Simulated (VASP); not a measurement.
# ScAlN2 (P4/mmm) in VASP: notebook

ScAlN2 is run at these levels: PBE, HSE06; tasks: single point.

Everything below comes from runs of VASP 6.6.1. Logs are shortened: lines on timing, memory, paths and dates and some standing lists are left out, and cuts for length are marked.

## Step 1: The cell of the first run

Symmetry: P4/mmm, No. 123, tetragonal system. The conventional cell has a = 3.045 Å, b = 3.045 Å, c = 4.286 Å, α = 90.00°, β = 90.00°, γ = 90.00°. Within 2.8 Å of Sc (site symmetry 4/mmm) lie 6 N at 2.14 to 2.15 Å. N (site symmetry 4/mmm) has 2 Sc at 2.14 Å and 4 Al at 2.15 Å within 2.8 Å. N (site symmetry 4/mmm) has 2 Al at 2.14 Å and 4 Sc at 2.15 Å within 2.8 Å. Al (site symmetry 4/mmm) has 6 N at 2.14 to 2.15 Å within 2.8 Å.

## Step 2: Single point, PBE (uniaxial z strain -0.8%)

The input, INCAR:

```
PREC = Accurate
ENCUT = 520
EDIFF = 1E-7
ISMEAR = -1
SIGMA = 0.02
LREAL = F
LASPH = T
NELM = 100
ALGO = Normal
ISIF = 2
LWAVE = F
LCHARG = F
GGA = PE
NBANDS = 20
```

The input, KPOINTS:

```
regular mesh
0
Gamma
  8 8 6
```

The input, POSCAR:

```
ScAlN2
1.0
    3.0446085499      0.0000000000      0.0000000000
    0.0000000000      3.0446085499      0.0000000000
    0.0000000000      0.0000000000      4.2861565234
Sc N Al
1 2 1
Direct
    0.0000000000      0.0000000000      0.0000000000
    0.0000000000      0.0000000000      0.5000000000
    0.5000000000      0.5000000000      0.0000000000
    0.5000000000      0.5000000000      0.5000000000
```

Potentials or basis: VASP PAW PBE potentials, release 64 (Sc_sv, N, Al).

The run is started by

```sh
> cat potpaw_PBE.64/Sc_sv/POTCAR potpaw_PBE.64/N/POTCAR potpaw_PBE.64/Al/POTCAR > POTCAR
> mpirun -np 1 vasp_std > vasp.out
```

OUTCAR:

```text
PREC = Accurate
   ENCUT = 520
   EDIFF = 1E-7
   ISMEAR = -1
   LREAL = F
   LASPH = T
   NELM = 100
   ISIF = 2
   GGA = PE

 ion  position               nearest neighbor table
   1  0.000  0.000  0.000-   2 2.14   2 2.14   3 2.15   3 2.15   3 2.15   3 2.15   4 3.04   4 3.04
                             4 3.04   4 3.04   4 3.04   4 3.04   4 3.04   4 3.04
   2  0.000  0.000  0.500-   1 2.14   1 2.14   4 2.15   4 2.15   4 2.15   4 2.15
   3  0.500  0.500  0.000-   4 2.14   4 2.14   1 2.15   1 2.15   1 2.15   1 2.15
   4  0.500  0.500  0.500-   3 2.14   3 2.14   2 2.15   2 2.15   2 2.15   2 2.15   1 3.04   1 3.04
                             1 3.04   1 3.04   1 3.04   1 3.04   1 3.04   1 3.04

  LATTYP: Found a simple tetragonal cell.
 ALAT       =     3.0446085499
 C/A-ratio  =     1.4077857475

  Lattice vectors:

 A1 = (   3.0446085499,   0.0000000000,   0.0000000000)
 A2 = (   0.0000000000,   3.0446085499,   0.0000000000)
 A3 = (   0.0000000000,   0.0000000000,   4.2861565234)

Analysis of symmetry for initial positions (statically):
=====================================================================
 Subroutine PRICEL returns:
 Original cell was already a primitive cell.

 Routine SETGRP: Setting up the symmetry group for a
 simple tetragonal supercell.

 Subroutine GETGRP returns: Found 16 space group operations
 (whereof 16 operations were pure point group operations)
 out of a pool of 16 trial point group operations.

The static configuration has the point symmetry D_4h.

Analysis of symmetry for dynamics (positions and initial velocities):
=====================================================================
 Subroutine PRICEL returns:
 Original cell was already a primitive cell.

 Routine SETGRP: Setting up the symmetry group for a
 simple tetragonal supercell.

 Subroutine GETGRP returns: Found 16 space group operations
 (whereof 16 operations were pure point group operations)
 out of a pool of 16 trial point group operations.

The dynamic configuration has the point symmetry D_4h.

 Subroutine INISYM returns: Found 16 space group operations
 (whereof 16 operations are pure point group operations),
 and found     1 'primitive' translations

----------------------------------------------------------------------------------------

                                     Primitive cell

  volume of cell :      39.7311

  direct lattice vectors                    reciprocal lattice vectors
     3.044608550  0.000000000  0.000000000     0.328449449  0.000000000  0.000000000
     0.000000000  3.044608550  0.000000000     0.000000000  0.328449449  0.000000000
     0.000000000  0.000000000  4.286156523     0.000000000  0.000000000  0.233309258

  length of vectors
     3.044608550  3.044608550  4.286156523     0.328449449  0.328449449  0.233309258

  position of ions in fractional coordinates (direct lattice)
     0.000000000  0.000000000  0.000000000
     0.000000000  0.000000000  0.500000000
     0.500000000  0.500000000  0.000000000
     0.500000000  0.500000000  0.500000000

  ion indices of the primitive-cell ions
   primitive index   ion index
                 1           1
                 2           2
                 3           3
                 4           4

----------------------------------------------------------------------------------------

 KPOINTS: regular mesh

Automatic generation of k-mesh.
 Grid dimensions read from file:
 generate k-points for:    8    8    6

 Generating k-lattice:

  Cartesian coordinates                     Fractional coordinates (reciprocal lattice)
     0.041056181  0.000000000  0.000000000     0.125000000  0.000000000  0.000000000
     0.000000000  0.041056181  0.000000000     0.000000000  0.125000000  0.000000000
     0.000000000  0.000000000  0.038884876     0.000000000  0.000000000  0.166666667

  Length of vectors
     0.041056181  0.041056181  0.038884876

  Shift w.r.t. Gamma in fractional coordinates (k-lattice)
     0.000000000  0.000000000  0.000000000

 Subroutine IBZKPT returns following result:
 ===========================================

 Found     60 irreducible k-points:

 Following reciprocal coordinates:
            Coordinates               Weight
  0.000000  0.000000  0.000000      1.000000
  0.125000  0.000000  0.000000      4.000000
  0.250000  0.000000  0.000000      4.000000
  0.375000  0.000000  0.000000      4.000000
  0.500000  0.000000  0.000000      2.000000
  0.125000  0.125000  0.000000      4.000000
[... 16 lines left out ...]
  0.375000  0.125000  0.166667     16.000000
  0.500000  0.125000  0.166667      8.000000
 [... further k-points ...]
   k-points           NKPTS =     60   k-points in BZ     NKDIM =     60   number of bands    NBANDS=     20
   number of dos      NEDOS =    301   number of ions     NIONS =      4
   total plane-waves  NPLWV =  18432
   dimension x,y,z NGX =    24 NGY =   24 NGZ =   32
   dimension x,y,z NGXF=    48 NGYF=   48 NGZF=   64
   ions per type =               1   2   1
   NGX,Y,Z   is equivalent  to a cutoff of  13.10, 13.10, 12.41 a.u.
   NGXF,Y,Z  is equivalent  to a cutoff of  26.21, 26.21, 24.82 a.u.
 SYSTEM =  unknown system
   PREC   = accura    normal or accurate (medium, high low for compatibility)
   ISTART =      0    job   : 0-new  1-cont  2-samecut
   ICHARG =      2    charge: 1-file 2-atom 10-const
   ISPIN  =      1    spin polarized calculation?
   LNONCOLLINEAR =      F non collinear calculations
   LSORBIT =      F    spin-orbit coupling
   LASPH  =      T    aspherical Exc in radial PAW
   ENCUT  =  520.0 eV  38.22 Ry    6.18 a.u.   5.66  5.66  7.97*2*pi/ulx,y,z
   NELM   =    100;   NELMIN=  2; NELMDL= -5     # of ELM steps
   EDIFF  = 0.1E-06   stopping-criterion for ELM
   LREAL  =      F    real-space projection
   EDIFFG = 0.1E-05   stopping-criterion for IOM
   NSW    =      0    number of steps for IOM
   IBRION =     -1    ionic relax: 0-MD 1-quasi-New 2-CG
   NFREE  =      0    steps in history (QN), initial steepest desc. (CG)
   ISIF   =      2    stress and relaxation
   ISYM   =      2    0-nonsym 1-usesym 2-fastsym
   POTIM  = 0.5000    time-step for ionic-motion
   TEBEG  =    0.0;   TEEND  =   0.0 temperature during run
   PSTRESS=    0.0 pullay stress
   NELECT =      24.0000    total number of electrons
   NUPDOWN=      -1.0000    fix difference up-down
   EMIN   =  10.00;   EMAX   =-10.00  energy-range for DOS
   EFERMI =   0.00;   METHOD = LEGACY
   ISMEAR =    -1;   SIGMA  =   0.02  broadening in eV -4-tet -1-fermi 0-gaus
   EFERMI_NEDOS =   21; number of points for ismear=-14 and -15
   IALGO  =     38    algorithm
   IMIX   =      4    mixing-type and parameters
     AMIX     =   0.40;   BMIX     =  1.00
     AMIX_MAG =   1.60;   BMIX_MAG =  1.00
  volume/ion in A,a.u.               =       9.93        67.03
  Fermi-wavevector in a.u.,A,eV,Ry     =   1.383890  2.615173 26.057221  1.915152
  Thomas-Fermi vector in A             =   2.508446
   LORBIT       =      0    0 simple, 1 ext, 2 COOP (PROOUT), +10 PAW based schemes
   GGA     = PE    functional components
   LHFCALC =     F    Hartree Fock is set to
   AEXX    =    0.0000 exact exchange contribution
   IVDW    =     0    specifies the selected vdW correction
   LEPSILON=     F    determine dielectric tensor
   LRPA    =     F    only Hartree local field effects (RPA)
 non-spin polarized calculation
  energy-cutoff  :      520.00
  volume of cell :       39.73
 maximum number of plane-waves:      1088
 NGX is ok and might be reduce to    24
   NGX = 11   NGY = 11   NGZ = 15

 number of electron      24.0000008 magnetization

 Free energy of the ion-electron system (eV)
  ---------------------------------------------------
  ext. energy  EPLUGINS =         0.00000000
  ---------------------------------------------------
  free energy    TOTEN  =       -32.15828512 eV

  energy without entropy =      -32.15828512  energy(sigma->0) =      -32.15828512

 E-fermi :   7.9280     XC(G=0): -12.0429

 val. band max:        7.5842034861   @ k =   0.0000   0.0000   0.0000
 cond. band min:       8.2596022702   @ k =   0.0000   0.0000   0.0000
 fundamental gap:      0.6753987841
 Fermi energy:         7.9279746800

 k-point     1 :       0.0000    0.0000    0.0000
  band No.  band energies     occupation
      1     -40.1381      2.00000
      2     -18.9506      2.00000
      3     -18.6487      2.00000
      4     -18.6487      2.00000
      5      -8.1259      2.00000
      6      -5.7170      2.00000
[... 12 lines left out ...]
     19      15.5051      0.00000
     20      17.8785      0.00000

 k-point     2 :       0.1250    0.0000    0.0000
  band No.  band energies     occupation
      1     -40.1297      2.00000
      2     -18.9410      2.00000
      3     -18.7453      2.00000
      4     -18.6367      2.00000
      5      -7.9343      2.00000
      6      -5.6102      2.00000
[... 12 lines left out ...]
     19      15.9699      0.00000
     20      18.3079      0.00000

 k-point     3 :       0.2500    0.0000    0.0000
  band No.  band energies     occupation
      1     -40.1092      2.00000
      2     -18.9704      2.00000
      3     -18.9176      2.00000
      4     -18.6075      2.00000
      5      -7.4188      2.00000
      6      -5.3779      2.00000
[... 12 lines left out ...]
     19      16.6336      0.00000
     20      18.4728      0.00000

 k-point     4 :       0.3750    0.0000    0.0000
  band No.  band energies     occupation
      1     -40.0886      2.00000
      2     -19.1854      2.00000
      3     -18.8941      2.00000
      4     -18.5780      2.00000
      5      -6.7576      2.00000
      6      -5.2527      2.00000
[... 429 lines left out ...]
 k-point    23 :       0.3750    0.1250    0.1667
  band No.  band energies     occupation
      1     -40.0804      2.00000
      2     -19.1588      2.00000
      3     -18.9037      2.00000
      4     -18.6576      2.00000
      5      -6.4865      2.00000
      6      -5.3046      2.00000
[... 12 lines left out ...]
     19      15.8900      0.00000
     20      17.5628      0.00000

 k-point    24 :       0.5000    0.1250    0.1667
  band No.  band energies     occupation
      1     -40.0719      2.00000
      2     -19.2426      2.00000
      3     -18.8936      2.00000
      4     -18.6432      2.00000
      5      -6.1164      2.00000
      6      -5.3676      2.00000
[... 12 lines left out ...]
     19      16.1767      0.00000
     20      17.3919      0.00000

 [... further k-points ...]

------------------------ aborting loop because EDIFF is reached ----------------------------------------

  FORCE on cell =-STRESS in cart. coord.  units (eV):
  Direction    XX          YY          ZZ          XY          YZ          ZX
  --------------------------------------------------------------------------------------
  -------------------------------------------------------------------------------------
  Total        1.3054437      1.3054437      1.9242043      0.0000000      0.0000000      0.0000000
  in kB       52.6426538     52.6426538     77.5944758      0.0000000      0.0000000      0.0000000
  external PRESSURE =      60.9599278 kB  Pullay stress =       0.0000000 kB

 VOLUME and BASIS-vectors are now :
 -----------------------------------------------------------------------------
  energy-cutoff  :      520.00
  volume of cell :       39.73
      direct lattice vectors                 reciprocal lattice vectors
     3.044608550  0.000000000  0.000000000     0.328449449  0.000000000  0.000000000
     0.000000000  3.044608550  0.000000000     0.000000000  0.328449449  0.000000000
     0.000000000  0.000000000  4.286156523     0.000000000  0.000000000  0.233309258

 POSITION                                       TOTAL-FORCE (eV/Angst)
 -----------------------------------------------------------------------------------
      0.00000      0.00000      0.00000         0.000000      0.000000      0.000000
      0.00000      0.00000      2.14308         0.000000      0.000000      0.000000
      1.52230      1.52230      0.00000         0.000000      0.000000      0.000000
      1.52230      1.52230      2.14308         0.000000      0.000000      0.000000
 -----------------------------------------------------------------------------------
    total drift:                                0.000000     -0.000000     -0.000000

  FREE ENERGIE OF THE ION-ELECTRON SYSTEM (eV)
  ---------------------------------------------------
  free  energy   TOTEN  =       -32.1582851240 eV

  energy  without entropy=      -32.1582851237  energy(sigma->0) =      -32.15828512
```

Wall time 30 s (1 thread of AMD EPYC 9R45 (Zen 5), shared host); peak memory 0.15 GiB.

Results:

```yaml
Free_energy: -32.1583 eV
Pressure: 6.1 GPa
Band_gap_on_the_k_mesh: 0.68 eV, direct
```

Caveat: the cell differs from its parent crystal (uniaxial z strain -0.8%).

## Step 3: Single point, HSE06 (uniaxial z strain -0.8%)

POSCAR is that of step 2.

The input, INCAR.step1:

```
SYSTEM = ScAlN2
ALGO = Normal ; EDIFF = 1E-5
ENCUT = 520 ; GGA = PE
ISIF = 2 ; ISMEAR = 0
LASPH = .TRUE. ; LCHARG = .FALSE.
LREAL = .FALSE. ; LWAVE = .TRUE.
NBANDS = 20 ; NELM = 100
PREC = Accurate ; SIGMA = 0.01
```

The input, INCAR.step2:

```
SYSTEM = ScAlN2
ALGO = Normal ; EDIFF = 1E-6
ENCUT = 520 ; GGA = PE
HFSCREEN = 0.2079 ; ISIF = 2
ISMEAR = 0 ; ISTART = 1
LASPH = .TRUE. ; LCHARG = .FALSE.
LHFCALC = .TRUE. ; LREAL = .FALSE.
LWAVE = .FALSE. ; NBANDS = 20
NELM = 100 ; PREC = Accurate
PRECFOCK = Normal ; SIGMA = 0.01
```

The input, KPOINTS:

```
k-points
0
G
  6 6 4
  0 0 0
```

Potentials or basis: VASP PAW PBE potentials, release 64 (Sc_sv, N, Al).

The run is started by

```sh
> cat potpaw_PBE.64/Sc_sv/POTCAR potpaw_PBE.64/N/POTCAR potpaw_PBE.64/Al/POTCAR > POTCAR
> cp INCAR.step1 INCAR
> mpirun -np 1 vasp_std > vasp.out
> cp INCAR.step2 INCAR
> mpirun -np 1 vasp_std > vasp.out
```

Wall time 45 min (1 thread of AMD EPYC 9R45 (Zen 5), shared host); peak memory 0.26 GiB.

The run converged. Its results:

| Property | Result |
| --- | --- |
| Free energy | -38.1904 eV |
| Pressure | 1.4 GPa |
| Band gap on the k mesh | 1.80 eV, direct |

Stress tensor (GPa, compression positive):
```
0.81 0.00 0.00
0.00 0.81 0.00
0.00 0.00 2.54
```

Levels at points of the mesh, in eV from the valence-band top:
```
           k point  band 10  band 11  band 12  band 13  band 14  band 15
(0.00, 0.00, 0.00)    -0.06     0.00     0.00     1.80     3.65     5.50
(0.50, 0.00, 0.00)    -3.21    -1.94    -1.31     6.19     6.36     7.01
(0.50, 0.50, 0.00)    -1.44    -1.44    -0.96     2.42     2.42     3.38
(0.00, 0.00, 0.50)    -2.37    -0.60    -0.60     2.14     6.16     6.79
(0.50, 0.00, 0.50)    -3.16    -1.71    -1.47     6.01     7.00     7.02
(0.50, 0.50, 0.50)    -3.27    -2.63    -2.63     5.63     5.63     7.14
```

Caveat: the cell differs from its parent crystal (uniaxial z strain -0.8%); the PAW data sets were made with another functional, which shifts forces and pressure a little.

## Step 4: Single point, PBE (epitaxial xy strain -3.5%)

The input, INCAR:

```
SYSTEM = ScAlN2
  PREC = Accurate
  ENCUT = 520
  EDIFF = 1E-6
  ISMEAR = -1
  SIGMA = 0.02
  LREAL = .False.
  LASPH = .True.
  NELM = 100
  ALGO = Normal
  ISIF = 2
  LWAVE = .False.
  LCHARG = .False.
  GGA = PE
  NBANDS = 20
```

The input, KPOINTS:

```
regular mesh
0
Gamma
  8 8 6
  0 0 0
```

The input, POSCAR:

```
ScAlN2
1.0
    2.9395695549      0.0000000000      0.0000000000
    0.0000000000      2.9395695549      0.0000000000
    0.0000000000      0.0000000000      4.4300647126
Sc N Al
1 2 1
Direct
    0.0000000000      0.0000000000      0.0000000000
    0.0000000000      0.0000000000      0.5000000000
    0.5000000000      0.5000000000      0.0000000000
    0.5000000000      0.5000000000      0.5000000000
```

The run is started by

```sh
> cat potpaw_PBE.64/Sc_sv/POTCAR potpaw_PBE.64/N/POTCAR potpaw_PBE.64/Al/POTCAR > POTCAR
> mpirun -np 1 vasp_std > vasp.out
```

Run time: 32 s. Hardware: 1 thread of AMD EPYC 9R45 (Zen 5), shared host; peak memory 0.16 GiB.

It converged, with:

```
Free energy            : -31.9656 eV
Pressure               : 17.5 GPa
Band gap on the k mesh : 0.52 eV, direct
```

Stress tensor (GPa, compression positive):
```
24.12  0.00  0.00
 0.00 24.12  0.00
 0.00  0.00  4.32
```

Levels at points of the mesh, in eV from the valence-band top:
```
           k point  band 8  band 9  band 10  band 11  band 12  band 13  band 14  band 15  band 16  band 17
(0.00, 0.00, 0.00)   -2.21   -2.21    -0.27     0.00     0.00     0.52     2.77     4.09     4.09     4.97
(0.50, 0.00, 0.00)   -4.93   -4.77    -3.20    -2.17    -1.47     4.73     5.11     5.41     6.48     7.12
(0.50, 0.50, 0.00)   -5.96   -3.03    -1.32    -1.32    -1.09     0.96     0.96     2.20     5.72     6.79
(0.00, 0.00, 0.50)   -3.99   -2.32    -2.32    -0.33    -0.33     0.73     4.98     5.21     5.21     5.55
(0.50, 0.00, 0.50)   -5.30   -3.21    -3.17    -1.98    -1.73     5.00     5.31     5.44     5.52     5.91
(0.50, 0.50, 0.50)   -6.13   -4.03    -2.88    -2.11    -2.11     3.48     3.48     5.48     6.79     7.48
```

Caveat: the cell differs from its parent crystal (epitaxial xy strain -3.5%).

## Step 5: Summary

| level | cell | k mesh | smearing | grid for exact exchange (PRECFOCK) | screening parameter | gap on the mesh (eV) | pressure (GPa) |
| --- | --- | --- | --- | --- | --- | --- | --- |
| PBE | a = 3.045, b = 3.045, c = 4.286 Å, 4 atoms | 8 × 8 × 6 | fermi-dirac 0.02 eV | - | - | 0.68 | 6.1 |
| HSE06 | a = 3.045, b = 3.045, c = 4.286 Å, 4 atoms | 6 × 6 × 4 | gaussian 0.01 eV | Normal | 0.2079 1/Å | 1.80 | 1.4 |
| PBE | a = 2.940, b = 2.940, c = 4.430 Å, 4 atoms | 8 × 8 × 6 | fermi-dirac 0.02 eV | - | - | 0.52 | 17.5 |

Alike in all rows: task single point; potentials or basis VASP PAW PBE potentials, release 64 (Sc_sv, N, Al); no spin polarisation; cutoff (eV) 520.

Caveats: the PAW data sets were made with another functional, which shifts forces and pressure a little (some runs).

Absolute energies hang on the potentials; compare differences alone.
